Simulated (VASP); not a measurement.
# TiH5 (I4/m) in VASP: single point with PBE

Aim: the single point of TiH5 with PBE.

Program: VASP 6.6.1. These are calculated values, not measurements. Logs are shortened: lines on timing, memory, paths and dates and some standing lists are left out, and cuts for length are marked.

## Step 1: The cell of the first run

Symmetry: I4/m, No. 87, tetragonal system. Conventional cell: a = 4.596 Å, b = 4.596 Å, c = 3.258 Å, α = 90.00°, β = 90.00°, γ = 90.00°. Within 2.2 Å of Ti (site symmetry 4/m) lie 14 H at 1.63 to 2.20 Å. Within 2.1 Å of H (site symmetry m) lie 5 H at 1.47 to 2.08 Å and 1 Ti at 1.96 Å. Within 2.0 Å of H (site symmetry 4/m) lie 4 H at 1.47 Å and 2 Ti at 1.63 Å.

## Step 2: Single point, PBE

Input file INCAR:

```
PREC = Accurate ; ENCUT = 500
EDIFF = 1E-6 ; ISMEAR = 0
SIGMA = 0.2 ; LREAL = False
LASPH = True ; NELM = 120
ALGO = Normal ; ISIF = 2
LWAVE = False ; LCHARG = False
GGA = PE ; NBANDS = 18
GGA_COMPAT = False
```

Input file KPOINTS:

```
regular mesh
0
Gamma
  5 5 5
```

Input file POSCAR:

```
TiH5
1.0
   -2.2979205110      2.2979205110      1.6288029303
    2.2979205110     -2.2979205110      1.6288029303
    2.2979205110      2.2979205110     -1.6288029303
Ti H
1 5
Direct
    0.0000000000      0.0000000000      0.0000000000
    0.6274996617      0.7940118917      0.4215115535
    0.2059881083      0.6274996617      0.8334877700
    0.7940118917      0.3725003383      0.1665122300
    0.3725003383      0.2059881083      0.5784884465
    0.5000000000      0.5000000000      0.0000000000
```

Potentials or basis: VASP PAW PBE potentials, release 64 (Ti_sv, H).

The run is started by

```console
$ cat potpaw_PBE.64/Ti_sv/POTCAR potpaw_PBE.64/H/POTCAR > POTCAR
$ mpirun -np 1 vasp_std > vasp.out
```

OUTCAR:

```text
PREC = Accurate
   ENCUT = 500
   EDIFF = 1E-6
   ISMEAR = 0
   LREAL = False
   LASPH = True
   NELM = 120
   ISIF = 2
   GGA = PE

 ion  position               nearest neighbor table
   1  0.000  0.000  0.000-   6 1.63   6 1.63
   2  0.627  0.794  0.422-
   3  0.206  0.627  0.833-
   4  0.794  0.373  0.167-
   5  0.373  0.206  0.578-
   6  0.500  0.500  0.000-   1 1.63   1 1.63

  LATTYP: Found a body centered tetragonal cell.
 ALAT       =     4.5958410220
 C/A-ratio  =     0.7088160459

  Lattice vectors:

 A1 = (  -2.2979205110,   2.2979205110,   1.6288029303)
 A2 = (   2.2979205110,  -2.2979205110,   1.6288029303)
 A3 = (   2.2979205110,   2.2979205110,  -1.6288029303)

Analysis of symmetry for initial positions (statically):
=====================================================================
 Subroutine PRICEL returns:
 Original cell was already a primitive cell.

 Routine SETGRP: Setting up the symmetry group for a
 body centered tetragonal supercell.

 Subroutine GETGRP returns: Found  8 space group operations
 (whereof  8 operations were pure point group operations)
 out of a pool of 16 trial point group operations.

The static configuration has the point symmetry C_4h.

Analysis of symmetry for dynamics (positions and initial velocities):
=====================================================================
 Subroutine PRICEL returns:
 Original cell was already a primitive cell.

 Routine SETGRP: Setting up the symmetry group for a
 body centered tetragonal supercell.

 Subroutine GETGRP returns: Found  8 space group operations
 (whereof  8 operations were pure point group operations)
 out of a pool of 16 trial point group operations.

The dynamic configuration has the point symmetry C_4h.

 Subroutine INISYM returns: Found  8 space group operations
 (whereof  8 operations are pure point group operations),
 and found     1 'primitive' translations

----------------------------------------------------------------------------------------

                                     Primitive cell

  volume of cell :      34.4032

  direct lattice vectors                    reciprocal lattice vectors
    -2.297920511  2.297920511  1.628802930     0.000000000  0.217588031  0.306973907
     2.297920511 -2.297920511  1.628802930     0.217588031  0.000000000  0.306973907
     2.297920511  2.297920511 -1.628802930     0.217588031  0.217588031  0.000000000

  length of vectors
     3.635089591  3.635089591  3.635089591     0.376267898  0.376267898  0.307715945

  position of ions in fractional coordinates (direct lattice)
     0.000000000  0.000000000  0.000000000
     0.627499662  0.794011892  0.421511553
     0.205988108  0.627499662  0.833487770
     0.794011892  0.372500338  0.166512230
     0.372500338  0.205988108  0.578488447
     0.500000000  0.500000000  0.000000000

  ion indices of the primitive-cell ions
   primitive index   ion index
                 1           1
                 2           2
                 3           3
                 4           4
                 5           5
                 6           6

----------------------------------------------------------------------------------------

 KPOINTS: regular mesh

Automatic generation of k-mesh.
 Grid dimensions read from file:
 generate k-points for:    5    5    5

 Generating k-lattice:

  Cartesian coordinates                     Fractional coordinates (reciprocal lattice)
     0.000000000  0.043517606  0.061394781     0.200000000 -0.000000000  0.000000000
     0.043517606  0.000000000  0.061394781    -0.000000000  0.200000000  0.000000000
     0.043517606  0.043517606  0.000000000     0.000000000  0.000000000  0.200000000

  Length of vectors
     0.075253580  0.075253580  0.061543189

  Shift w.r.t. Gamma in fractional coordinates (k-lattice)
     0.000000000  0.000000000  0.000000000

 Subroutine IBZKPT returns following result:
 ===========================================

 Found     21 irreducible k-points:

 Following reciprocal coordinates:
            Coordinates               Weight
  0.000000  0.000000  0.000000      1.000000
  0.200000  0.000000  0.000000      8.000000
  0.400000  0.000000 -0.000000      8.000000
  0.200000  0.200000  0.000000      8.000000
  0.400000  0.200000  0.000000      8.000000
 -0.200000 -0.400000  0.000000      8.000000
[... 13 lines left out ...]
 -0.400000  0.400000  0.400000      4.000000
 -0.400000 -0.400000  0.400000      2.000000
   k-points           NKPTS =     21   k-points in BZ     NKDIM =     21   number of bands    NBANDS=     18
   number of dos      NEDOS =    301   number of ions     NIONS =      6
   total plane-waves  NPLWV =  21952
   dimension x,y,z NGX =    28 NGY =   28 NGZ =   28
   dimension x,y,z NGXF=    56 NGYF=   56 NGZF=   56
   ions per type =               1   5
   NGX,Y,Z   is equivalent  to a cutoff of  12.81, 12.81, 12.81 a.u.
   NGXF,Y,Z  is equivalent  to a cutoff of  25.61, 25.61, 25.61 a.u.
 SYSTEM =  unknown system
   PREC   = accura    normal or accurate (medium, high low for compatibility)
   ISTART =      0    job   : 0-new  1-cont  2-samecut
   ICHARG =      2    charge: 1-file 2-atom 10-const
   ISPIN  =      1    spin polarized calculation?
   LNONCOLLINEAR =      F non collinear calculations
   LSORBIT =      F    spin-orbit coupling
   LASPH  =      T    aspherical Exc in radial PAW
   ENCUT  =  500.0 eV  36.75 Ry    6.06 a.u.   6.63  6.63  6.63*2*pi/ulx,y,z
   NELM   =    120;   NELMIN=  2; NELMDL= -5     # of ELM steps
   EDIFF  = 0.1E-05   stopping-criterion for ELM
   LREAL  =      F    real-space projection
   EDIFFG = 0.1E-04   stopping-criterion for IOM
   NSW    =      0    number of steps for IOM
   IBRION =     -1    ionic relax: 0-MD 1-quasi-New 2-CG
   NFREE  =      0    steps in history (QN), initial steepest desc. (CG)
   ISIF   =      2    stress and relaxation
   ISYM   =      2    0-nonsym 1-usesym 2-fastsym
   POTIM  = 0.5000    time-step for ionic-motion
   TEBEG  =    0.0;   TEEND  =   0.0 temperature during run
   PSTRESS=    0.0 pullay stress
   NELECT =      17.0000    total number of electrons
   NUPDOWN=      -1.0000    fix difference up-down
   EMIN   =  10.00;   EMAX   =-10.00  energy-range for DOS
   EFERMI =   0.00;   METHOD = LEGACY
   ISMEAR =     0;   SIGMA  =   0.20  broadening in eV -4-tet -1-fermi 0-gaus
   EFERMI_NEDOS =   21; number of points for ismear=-14 and -15
   IALGO  =     38    algorithm
   IMIX   =      4    mixing-type and parameters
     AMIX     =   0.40;   BMIX     =  1.00
     AMIX_MAG =   1.60;   BMIX_MAG =  1.00
  volume/ion in A,a.u.               =       5.73        38.69
  Fermi-wavevector in a.u.,A,eV,Ry     =   1.294270  2.445816 22.791601  1.675135
  Thomas-Fermi vector in A             =   2.425864
   LORBIT       =      0    0 simple, 1 ext, 2 COOP (PROOUT), +10 PAW based schemes
   GGA     = PE    functional components
   LHFCALC =     F    Hartree Fock is set to
   AEXX    =    0.0000 exact exchange contribution
   IVDW    =     0    specifies the selected vdW correction
   LEPSILON=     F    determine dielectric tensor
   LRPA    =     F    only Hartree local field effects (RPA)
 non-spin polarized calculation
 Gauss-broadening in eV      SIGMA  =   0.20
  energy-cutoff  :      500.00
  volume of cell :       34.40
 maximum number of plane-waves:       881
   NGX = 13   NGY = 13   NGZ = 13

 number of electron      16.9999997 magnetization

 Free energy of the ion-electron system (eV)
  ---------------------------------------------------
  ext. energy  EPLUGINS =         0.00000000
  ---------------------------------------------------
  free energy    TOTEN  =       -22.08537069 eV

  energy without entropy =      -22.04718421  energy(sigma->0) =      -22.06627745

 E-fermi :   5.0015     XC(G=0): -10.7463

 val. band max:        4.9777631072   @ k =   0.4000   0.2000   0.0000
 cond. band min:       5.1869999084   @ k =  -0.2000  -0.4000   0.2000
 fundamental gap:      0.2092368012
 Fermi energy:         5.0015462330

 k-point     1 :       0.0000    0.0000    0.0000
  band No.  band energies     occupation
      1     -52.4951      2.00000
      2     -28.8251      2.00000
      3     -28.6740      2.00000
      4     -28.6740      2.00000
      5      -6.7306      2.00000
      6       0.5849      2.00000
[... 10 lines left out ...]
     17      17.8657      0.00000
     18      18.7771      0.00000

 k-point     2 :       0.2000    0.0000    0.0000
  band No.  band energies     occupation
      1     -52.4872      2.00000
      2     -28.9141      2.00000
      3     -28.6802      2.00000
      4     -28.6797      2.00000
      5      -5.8458      2.00000
      6       0.6957      2.00000
[... 10 lines left out ...]
     17      16.2765      0.00000
     18      18.9563      0.00000

 k-point     3 :       0.4000    0.0000   -0.0000
  band No.  band energies     occupation
      1     -52.4744      2.00000
      2     -29.0556      2.00000
      3     -28.6891      2.00000
      4     -28.6887      2.00000
      5      -3.6746      2.00000
      6      -0.5258      2.00000
[... 10 lines left out ...]
     17      17.0334      0.00000
     18      18.7076      0.00000

 k-point     4 :       0.2000    0.2000    0.0000
  band No.  band energies     occupation
      1     -52.4750      2.00000
      2     -29.0536      2.00000
      3     -28.6896      2.00000
      4     -28.6818      2.00000
      5      -4.0693      2.00000
      6       0.0948      2.00000
[... 10 lines left out ...]
     17      15.5736      0.00000
     18      18.4888      0.00000

 k-point     5 :       0.4000    0.2000    0.0000
  band No.  band energies     occupation
      1     -52.4735      2.00000
      2     -29.0565      2.00000
      3     -28.7030      2.00000
      4     -28.6879      2.00000
      5      -2.9547      2.00000
      6      -0.9445      2.00000
[... 10 lines left out ...]
     17      16.5735      0.00000
     18      18.8518      0.00000

 k-point     6 :      -0.2000   -0.4000    0.0000
  band No.  band energies     occupation
      1     -52.4735      2.00000
      2     -29.0565      2.00000
      3     -28.7032      2.00000
      4     -28.6877      2.00000
      5      -2.9747      2.00000
      6      -0.9079      2.00000
[... 10 lines left out ...]
     17      17.3762      0.00000
     18      18.8970      0.00000

 k-point     7 :      -0.4000    0.2000    0.0000
  band No.  band energies     occupation
      1     -52.4847      2.00000
      2     -28.9190      2.00000
      3     -28.7147      2.00000
      4     -28.6772      2.00000
      5      -4.9763      2.00000
      6      -0.9152      2.00000
[... 10 lines left out ...]
     17      17.0160      0.00000
     18      18.6126      0.00000

 k-point     8 :      -0.2000    0.4000   -0.0000
  band No.  band energies     occupation
      1     -52.4847      2.00000
      2     -28.9190      2.00000
      3     -28.7148      2.00000
      4     -28.6771      2.00000
      5      -4.9854      2.00000
      6      -0.8300      2.00000
[... 10 lines left out ...]
     17      16.0527      0.00000
     18      18.4733      0.00000
[... 166 lines left out ...]
     17      17.8349      0.00000
     18      19.9456      0.00000

 k-point    17 :      -0.4000   -0.4000    0.2000
  band No.  band energies     occupation
      1     -52.4808      2.00000
      2     -28.9261      2.00000
      3     -28.7319      2.00000
      4     -28.7078      2.00000
      5      -3.6112      2.00000
      6      -1.1453      2.00000
[... 10 lines left out ...]
     17      19.2687      0.00000
     18      19.5762      0.00000

 k-point    18 :      -0.2000   -0.4000    0.2000
  band No.  band energies     occupation
      1     -52.4726      2.00000
      2     -29.0578      2.00000
      3     -28.7006      2.00000
      4     -28.7004      2.00000
      5      -2.9712      2.00000
      6      -0.3661      2.00000
[... 10 lines left out ...]
     17      17.3634      0.00000
     18      17.6640      0.00000

 k-point    19 :      -0.2000   -0.2000    0.2000
  band No.  band energies     occupation
      1     -52.4756      2.00000
      2     -29.0516      2.00000
      3     -28.6819      2.00000
      4     -28.6819      2.00000
      5      -4.4958      2.00000
      6       1.4778      2.00000
[... 10 lines left out ...]
     17      14.2481      0.00000
     18      16.7140      0.00000

 k-point    20 :      -0.4000    0.4000    0.4000
  band No.  band energies     occupation
      1     -52.4853      2.00000
      2     -28.8438      2.00000
      3     -28.7356      2.00000
      4     -28.7344      2.00000
      5      -4.0655      2.00000
      6      -0.9360      2.00000
[... 10 lines left out ...]
     17      19.9221      0.00000
     18      22.0168      0.00000

 k-point    21 :      -0.4000   -0.4000    0.4000
  band No.  band energies     occupation
      1     -52.4793      2.00000
      2     -28.9283      2.00000
      3     -28.7286      2.00000
      4     -28.7286      2.00000
      5      -3.3245      2.00000
      6       0.0599      2.00000
[... 10 lines left out ...]
     17      19.0123      0.00000
     18      19.0123      0.00000

------------------------ aborting loop because EDIFF is reached ----------------------------------------

  FORCE on cell =-STRESS in cart. coord.  units (eV):
  Direction    XX          YY          ZZ          XY          YZ          ZX
  --------------------------------------------------------------------------------------
  -------------------------------------------------------------------------------------
  Total       -0.0469038     -0.0469038     -0.0239086      0.0000002      0.0000000      0.0000000
  in kB       -2.1843369     -2.1843369     -1.1134399      0.0000091      0.0000000      0.0000000
  external PRESSURE =      -1.8273713 kB  Pullay stress =       0.0000000 kB

 VOLUME and BASIS-vectors are now :
 -----------------------------------------------------------------------------
  energy-cutoff  :      500.00
  volume of cell :       34.40
      direct lattice vectors                 reciprocal lattice vectors
    -2.297920511  2.297920511  1.628802930     0.000000000  0.217588031  0.306973907
     2.297920511 -2.297920511  1.628802930     0.217588031  0.000000000  0.306973907
     2.297920511  2.297920511 -1.628802930     0.217588031  0.217588031  0.000000000

 POSITION                                       TOTAL-FORCE (eV/Angst)
 -----------------------------------------------------------------------------------
      0.00000      0.00000      0.00000        -0.000000     -0.000000     -0.000000
      1.35123      0.58597      1.62880        -0.002981     -0.005600      0.000000
      2.88389      0.94669      0.00000        -0.005600      0.002981      0.000000
     -0.58597      1.35123      1.62880         0.005600     -0.002981     -0.000000
      0.94669      1.71195      0.00000         0.002981      0.005600     -0.000000
      0.00000      0.00000      1.62880        -0.000000     -0.000000     -0.000000
 -----------------------------------------------------------------------------------
    total drift:                               -0.000000     -0.000000     -0.000000

  FREE ENERGIE OF THE ION-ELECTRON SYSTEM (eV)
  ---------------------------------------------------
  free  energy   TOTEN  =       -22.0853706942 eV

  energy  without entropy=      -22.0471842059  energy(sigma->0) =      -22.06627745
```

It took 18 s on 1 thread of Intel Xeon 8481C, shared host; peak memory 0.16 GiB.

Results:

| Property | Result |
| --- | --- |
| Free energy | -22.0854 eV |
| Pressure | -0.2 GPa |
| Largest force | 0.006 eV/Å |
| Band gap on the k mesh | zero (an odd number of electrons rules out a gap without spin polarisation) |

Forces on the atoms (eV/Å):
```
Ti   0.000  0.000  0.000
H   -0.003 -0.006  0.000
H   -0.006  0.003  0.000
H    0.006 -0.003  0.000
H    0.003  0.006  0.000
H    0.000  0.000  0.000
```

Stress tensor (GPa, compression positive):
```
-0.22  0.00  0.00
 0.00 -0.22  0.00
 0.00  0.00 -0.11
```

Caveat: the k points lie up to 0.47 Å⁻¹ apart, too coarse for converged energies and pressures of a metal; an odd number of electrons without spin polarisation forces a metal; a magnetic or distorted state may lie lower.

The gap in the log of VASP goes by the Fermi energy; the results here count the filled bands.